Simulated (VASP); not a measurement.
# TaN (Pm-3m) in VASP: further runs

Runs on TaN. Level: LDA+U. Tasks: single point.

Program: VASP 6.6.1. These are calculated values, not measurements. Logs are shortened: lines on timing, memory, paths and dates and some standing lists are left out, and cuts for length are marked.

### Step 1. The cell of the first run

It takes space group Pm-3m (No. 221, cubic). The conventional cell has a = 2.732 Å, b = 2.732 Å, c = 2.732 Å, α = 90.00°, β = 90.00°, γ = 90.00°. Ta (site symmetry m-3m) has 8 N at 2.37 Å and 6 Ta at 2.73 Å within 3.1 Å. Within 3.1 Å of N (site symmetry m-3m) lie 8 Ta at 2.37 Å and 6 N at 2.73 Å.

### Step 2. Single point, LDA+U, collinear spin

INCAR reads:

```
PREC = Accurate ; ENCUT = 600
EDIFF = 1E-6 ; ISMEAR = 0
SIGMA = 0.05 ; LREAL = False
LASPH = True ; NELM = 200
ALGO = Normal ; ISIF = 2
LWAVE = False ; LCHARG = False
ISPIN = 2 ; MAGMOM = 0.14 0.01
LORBIT = 11 ; LMAXMIX = 4
LDAU = True ; LDAUTYPE = 2
LDAUL = 2 -1 ; LDAUU = 3 0
LDAUJ = 0 0 ; LDAUPRINT = 1
GGA = CA ; NBANDS = 19
GGA_COMPAT = False
```

KPOINTS reads:

```
Automatic mesh
0
Gamma
  7 7 7
```

POSCAR reads:

```
TaN
1.0
    2.7323076900      0.0000000000      0.0000000000
    0.0000000000      2.7323076900      0.0000000000
    0.0000000000      0.0000000000      2.7323076900
Ta N
1 1
Direct
    0.0000000000      0.0000000000      0.0000000000
    0.5000000000      0.5000000000      0.5000000000
```

Potentials or basis: VASP PAW LDA potentials, release 64 (Ta_pv, N).

Command:

```bash
> cat potpaw_LDA.64/Ta_pv/POTCAR potpaw_LDA.64/N/POTCAR > POTCAR
> mpirun -np 1 vasp_std > vasp.out
```

OUTCAR:

```text
PREC = Accurate
   ENCUT = 600
   EDIFF = 1E-6
   ISMEAR = 0
   LREAL = False
   LASPH = True
   NELM = 200
   ISIF = 2
   ISPIN = 2
   LORBIT = 11
   GGA = CA

 ion  position               nearest neighbor table
   1  0.000  0.000  0.000-   2 2.37   2 2.37   2 2.37   2 2.37   2 2.37   2 2.37   2 2.37   2 2.37

   2  0.500  0.500  0.500-   1 2.37   1 2.37   1 2.37   1 2.37   1 2.37   1 2.37   1 2.37   1 2.37

  LATTYP: Found a simple cubic cell.
 ALAT       =     2.7323076900

  Lattice vectors:

 A1 = (   2.7323076900,   0.0000000000,   0.0000000000)
 A2 = (   0.0000000000,   2.7323076900,   0.0000000000)
 A3 = (   0.0000000000,   0.0000000000,   2.7323076900)

Analysis of symmetry for initial positions (statically):
=====================================================================
 Subroutine PRICEL returns:
 Original cell was already a primitive cell.

 Routine SETGRP: Setting up the symmetry group for a
 simple cubic supercell.

 Subroutine GETGRP returns: Found 48 space group operations
 (whereof 48 operations were pure point group operations)
 out of a pool of 48 trial point group operations.

The static configuration has the point symmetry O_h .

Analysis of symmetry for dynamics (positions and initial velocities):
=====================================================================
 Subroutine PRICEL returns:
 Original cell was already a primitive cell.

 Routine SETGRP: Setting up the symmetry group for a
 simple cubic supercell.

 Subroutine GETGRP returns: Found 48 space group operations
 (whereof 48 operations were pure point group operations)
 out of a pool of 48 trial point group operations.

The dynamic configuration has the point symmetry O_h .

Analysis of structural, dynamic, and magnetic symmetry:
=====================================================================
 Subroutine PRICEL returns:
 Original cell was already a primitive cell.

 Routine SETGRP: Setting up the symmetry group for a
 simple cubic supercell.

 Subroutine GETGRP returns: Found 48 space group operations
 (whereof 48 operations were pure point group operations)
 out of a pool of 48 trial point group operations.

The overall configuration has the point symmetry O_h .
[... 164 lines left out ...]
  o =  0.1592  v =  1.0000  0.0000  0.0000  0.0000  0.0000  0.0000  0.0000  0.0000  0.0000  0.0000      0.0000  0.0000  0.0000  0.0000  0.0000  0.0000  0.0000  0.0000  0.0000  0.0000
  o =  0.3655  v =  0.0000  0.0000  0.0000  0.0000  0.0000  0.0000 -0.0000 -1.0000  0.0000  0.0007      0.0000  0.0000  0.0000  0.0000  0.0000  0.0000  0.0000  0.0000  0.0000  0.0000
  o =  0.3655  v =  0.0000  0.0000  0.0000  0.0000  0.0000  0.0000  0.0000  0.0007 -0.0000  1.0000      0.0000  0.0000  0.0000  0.0000  0.0000  0.0000  0.0000  0.0000  0.0000  0.0000
  o =  0.4303  v =  0.0000  0.0000 -0.9999 -0.0000 -0.0123  0.0000  0.0000  0.0000  0.0000  0.0000      0.0000  0.0000  0.0000  0.0000  0.0000  0.0000  0.0000  0.0000  0.0000  0.0000
  o =  0.4303  v =  0.0000  0.0000 -0.0123  0.0000  0.9999  0.0000  0.0000  0.0000  0.0000  0.0000      0.0000  0.0000  0.0000  0.0000  0.0000  0.0000  0.0000  0.0000  0.0000  0.0000

 number of electron      15.9999999 magnetization       0.1931799

 Free energy of the ion-electron system (eV)
  ---------------------------------------------------
  ext. energy  EPLUGINS =         0.00000000
  ---------------------------------------------------
  free energy    TOTEN  =       -20.38148959 eV

  energy without entropy =      -20.38118029  energy(sigma->0) =      -20.38133494

 E-fermi :   9.9898     XC(G=0): -13.9656

 val. band max:        9.9773490713   @ k =   0.2857   0.0000   0.0000
 cond. band min:      10.0745637554   @ k =   0.4286   0.4286   0.2857
 fundamental gap:      0.0972146841
 Fermi energy:         9.9898045059

 spin component 1

 k-point     1 :       0.0000    0.0000    0.0000
  band No.  band energies     occupation
      1     -25.8720      1.00000
      2     -25.8720      1.00000
      3     -25.8720      1.00000
      4      -8.7001      1.00000
      5       4.4751      1.00000
      6       4.4751      1.00000
[... 416 lines left out ...]
      5       0.8648      1.00000
      6       0.8648      1.00000
[... 11 lines left out ...]
     18      34.3108      0.00000
     19      34.3108      0.00000
 Fermi energy:         9.9898045059

 spin component 2

 k-point     1 :       0.0000    0.0000    0.0000
  band No.  band energies     occupation
      1     -25.7896      1.00000
      2     -25.7896      1.00000
      3     -25.7896      1.00000
      4      -8.6689      1.00000
      5       4.7650      1.00000
      6       4.7651      1.00000
[... 417 lines left out ...]
      6       0.9148      1.00000
[... 11 lines left out ...]
     18      34.3587      0.00000
     19      34.3587      0.00000

------------------------ aborting loop because EDIFF is reached ----------------------------------------

  FORCE on cell =-STRESS in cart. coord.  units (eV):
  Direction    XX          YY          ZZ          XY          YZ          ZX
  --------------------------------------------------------------------------------------
  -------------------------------------------------------------------------------------
  Total        0.0874394      0.0874394      0.0874394     -0.0000000     -0.0000000      0.0000000
  in kB        6.8679779      6.8679779      6.8679779     -0.0000000     -0.0000000      0.0000000
  external PRESSURE =       6.8679779 kB  Pullay stress =       0.0000000 kB

 VOLUME and BASIS-vectors are now :
 -----------------------------------------------------------------------------
  energy-cutoff  :      600.00
  volume of cell :       20.40
      direct lattice vectors                 reciprocal lattice vectors
     2.732307690  0.000000000  0.000000000     0.365990991  0.000000000  0.000000000
     0.000000000  2.732307690  0.000000000     0.000000000  0.365990991  0.000000000
     0.000000000  0.000000000  2.732307690     0.000000000  0.000000000  0.365990991

 POSITION                                       TOTAL-FORCE (eV/Angst)
 -----------------------------------------------------------------------------------
      0.00000      0.00000      0.00000         0.000000      0.000000      0.000000
      1.36615      1.36615      1.36615         0.000000      0.000000      0.000000
 -----------------------------------------------------------------------------------
    total drift:                                0.000000      0.000000     -0.000000

  FREE ENERGIE OF THE ION-ELECTRON SYSTEM (eV)
  ---------------------------------------------------
  free  energy   TOTEN  =       -20.3814895941 eV

  energy  without entropy=      -20.3811802938  energy(sigma->0) =      -20.38133494

 total charge

# of ion       s       p       d       tot
------------------------------------------
    1        0.308   6.210   2.479   8.998
    2        1.210   2.453   0.000   3.663
--------------------------------------------------
tot          1.518   8.663   2.479  12.660

 magnetization (x)

# of ion       s       p       d       tot
------------------------------------------
    1        0.000   0.012   0.145   0.157
    2       -0.001   0.003   0.000   0.002
--------------------------------------------------
tot         -0.000   0.015   0.145   0.159
```

stdout:

```text
POSCAR found type information on POSCAR TaN
 POSCAR found :  2 types and       2 ions
 scaLAPACK will be used
 LDA part: xc-table for (Slater(with rela. corr.)+CA(PZ))
 , standard interpolation
 POSCAR, INCAR and KPOINTS ok, starting setup
 FFT: planning ... GRIDC
 FFT: planning ... GRID_SOFT
 FFT: planning ... GRID
 WAVECAR not read
 entering main loop
```

Run time: 10 s. Hardware: 1 thread of Intel Xeon (Emerald Rapids), shared host; peak memory 0.14 GiB.

What came out:

| Quantity | Value |
| --- | --- |
| Free energy | -20.3815 eV |
| Pressure | 0.7 GPa |
| Net moment | 0.19 μB per cell |
| Site moments | Ta +0.16; N +0.00 μB |
| Valence electrons inside the program's atomic spheres | Ta 9.00; N 3.66 |

Eigenvalues of the final occupation matrices:
```tsv
site	spin	trace	eigenvalues
site 1 d	1	1.34	0.16 0.16 0.16 0.43 0.43
site 1 d	2	1.19	0.15 0.15 0.15 0.37 0.37
```

Caveat: a moment this small can come from the mesh or the smearing; an empty level that is flat over the whole mesh can mark a ghost state of the potentials, or a narrow d or f band; spin-orbit coupling is left out, which moves the levels of the heavy elements.

### Step 3. Single point, LDA+U, collinear spin

INCAR reads:

```
SYSTEM = TaN
  PREC = Accurate
  ENCUT = 600
  EDIFF = 1E-6
  ISMEAR = 0
  SIGMA = 0.05
  LREAL = .False.
  LASPH = .True.
  NELM = 200
  ALGO = Normal
  ISIF = 2
  LWAVE = .False.
  LCHARG = .True.
  ISPIN = 2
  MAGMOM = 2 0
  LORBIT = 11
  LMAXMIX = 4
  LDAU = .True.
  LDAUTYPE = 2
  LDAUL = 2 -1
  LDAUU = 3 0
  LDAUJ = 0 0
  LDAUPRINT = 1
  GGA = CA
  LELF = .True.
  LVHAR = .True.
  NBANDS = 19
  GGA_COMPAT = .False.
```

KPOINTS reads:

```
Automatic mesh
0
Gamma
  7 7 7
  0 0 0
```

POSCAR is that of step 2.

Potentials or basis: VASP PAW LDA potentials, release 64 (Ta_pv, N).

Command:

```bash
> cat potpaw_LDA.64/Ta_pv/POTCAR potpaw_LDA.64/N/POTCAR > POTCAR
> mpirun -np 1 vasp_std > vasp.out
```

OUTCAR:

```text
SYSTEM = TaN
   PREC = Accurate
   ENCUT = 600
   EDIFF = 1E-6
   ISMEAR = 0
   LREAL = .False.
   LASPH = .True.
   NELM = 200
   ISIF = 2
   ISPIN = 2
   LORBIT = 11
   GGA = CA

 ion  position               nearest neighbor table
   1  0.000  0.000  0.000-   2 2.37   2 2.37   2 2.37   2 2.37   2 2.37   2 2.37   2 2.37   2 2.37

   2  0.500  0.500  0.500-   1 2.37   1 2.37   1 2.37   1 2.37   1 2.37   1 2.37   1 2.37   1 2.37

  LATTYP: Found a simple cubic cell.
 ALAT       =     2.7323076900

  Lattice vectors:

 A1 = (   2.7323076900,   0.0000000000,   0.0000000000)
 A2 = (   0.0000000000,   2.7323076900,   0.0000000000)
 A3 = (   0.0000000000,   0.0000000000,   2.7323076900)

Analysis of symmetry for initial positions (statically):
=====================================================================
 Subroutine PRICEL returns:
 Original cell was already a primitive cell.

 Routine SETGRP: Setting up the symmetry group for a
 simple cubic supercell.

 Subroutine GETGRP returns: Found 48 space group operations
 (whereof 48 operations were pure point group operations)
 out of a pool of 48 trial point group operations.

The static configuration has the point symmetry O_h .

Analysis of symmetry for dynamics (positions and initial velocities):
=====================================================================
 Subroutine PRICEL returns:
 Original cell was already a primitive cell.

 Routine SETGRP: Setting up the symmetry group for a
 simple cubic supercell.

 Subroutine GETGRP returns: Found 48 space group operations
 (whereof 48 operations were pure point group operations)
 out of a pool of 48 trial point group operations.

The dynamic configuration has the point symmetry O_h .

Analysis of structural, dynamic, and magnetic symmetry:
=====================================================================
 Subroutine PRICEL returns:
 Original cell was already a primitive cell.

 Routine SETGRP: Setting up the symmetry group for a
 simple cubic supercell.

 Subroutine GETGRP returns: Found 48 space group operations
[... 183 lines left out ...]

  energy without entropy =      -20.38118037  energy(sigma->0) =      -20.38133502

 E-fermi :   9.9898     XC(G=0): -13.9656

 val. band max:        9.9773292729   @ k =   0.2857   0.0000   0.0000
 cond. band min:      10.0745473291   @ k =   0.4286   0.4286   0.2857
 fundamental gap:      0.0972180563
 Fermi energy:         9.9897844682

 spin component 1

 k-point     1 :       0.0000    0.0000    0.0000
  band No.  band energies     occupation
      1     -25.8716      1.00000
      2     -25.8716      1.00000
      3     -25.8716      1.00000
      4      -8.7002      1.00000
      5       4.4750      1.00000
      6       4.4750      1.00000
[... 416 lines left out ...]
      5       0.8648      1.00000
      6       0.8648      1.00000
[... 11 lines left out ...]
     18      34.3109      0.00000
     19      34.3109      0.00000
 Fermi energy:         9.9897844682

 spin component 2

 k-point     1 :       0.0000    0.0000    0.0000
  band No.  band energies     occupation
      1     -25.7899      1.00000
      2     -25.7899      1.00000
      3     -25.7899      1.00000
      4      -8.6689      1.00000
      5       4.7650      1.00000
      6       4.7650      1.00000
[... 417 lines left out ...]
      6       0.9148      1.00000
[... 11 lines left out ...]
     18      34.3586      0.00000
     19      34.3586      0.00000

------------------------ aborting loop because EDIFF is reached ----------------------------------------

  FORCE on cell =-STRESS in cart. coord.  units (eV):
  Direction    XX          YY          ZZ          XY          YZ          ZX
  --------------------------------------------------------------------------------------
  -------------------------------------------------------------------------------------
  Total        0.0886124      0.0886124      0.0886124      0.0000000      0.0000000     -0.0000000
  in kB        6.9601094      6.9601094      6.9601094      0.0000000      0.0000000     -0.0000000
  external PRESSURE =       6.9601094 kB  Pullay stress =       0.0000000 kB

 VOLUME and BASIS-vectors are now :
 -----------------------------------------------------------------------------
  energy-cutoff  :      600.00
  volume of cell :       20.40
      direct lattice vectors                 reciprocal lattice vectors
     2.732307690  0.000000000  0.000000000     0.365990991  0.000000000  0.000000000
     0.000000000  2.732307690  0.000000000     0.000000000  0.365990991  0.000000000
     0.000000000  0.000000000  2.732307690     0.000000000  0.000000000  0.365990991

 POSITION                                       TOTAL-FORCE (eV/Angst)
 -----------------------------------------------------------------------------------
      0.00000      0.00000      0.00000         0.000000      0.000000      0.000000
      1.36615      1.36615      1.36615         0.000000      0.000000      0.000000
 -----------------------------------------------------------------------------------
    total drift:                                0.000000      0.000000     -0.000000

  FREE ENERGIE OF THE ION-ELECTRON SYSTEM (eV)
  ---------------------------------------------------
  free  energy   TOTEN  =       -20.3814896632 eV

  energy  without entropy=      -20.3811803747  energy(sigma->0) =      -20.38133502

 total charge

# of ion       s       p       d       tot
------------------------------------------
    1        0.308   6.210   2.479   8.998
    2        1.210   2.453   0.000   3.663
--------------------------------------------------
tot          1.518   8.663   2.479  12.660

 magnetization (x)

# of ion       s       p       d       tot
------------------------------------------
    1        0.000   0.012   0.145   0.157
    2       -0.001   0.003   0.000   0.002
--------------------------------------------------
tot         -0.000   0.015   0.145   0.159
```

It took 9.5 s on 1 thread of Intel Xeon 8481C, shared host; peak memory 0.15 GiB.

What came out:

- Free energy: -20.3815 eV
- Pressure: 0.7 GPa
- Net moment: 0.19 μB per cell
- Site moments: Ta +0.16; N +0.00 μB
- Valence electrons inside the program's atomic spheres: Ta 9.00; N 3.66

Levels at points of the mesh, in eV from the Fermi level:
Spin up:
```tsv
k point	band 6	band 7	band 8	band 9	band 10	band 11
(0.00, 0.00, 0.00)	-5.51	-3.09	-3.09	-3.09	2.03	4.03
```
Spin down:
```tsv
k point	band 6	band 7	band 8	band 9	band 10	band 11
(0.00, 0.00, 0.00)	-5.22	-3.07	-3.07	-3.07	2.11	4.12
```

Eigenvalues of the final occupation matrices:
| site | spin | trace | eigenvalues |
| --- | --- | --- | --- |
| site 1 d | 1 | 1.34 | 0.16 0.16 0.16 0.43 0.43 |
| site 1 d | 2 | 1.19 | 0.15 0.15 0.15 0.37 0.37 |

Caveat: a moment this small can come from the mesh or the smearing; an empty level that is flat over the whole mesh can mark a ghost state of the potentials, or a narrow d or f band; spin-orbit coupling is left out, which moves the levels of the heavy elements.
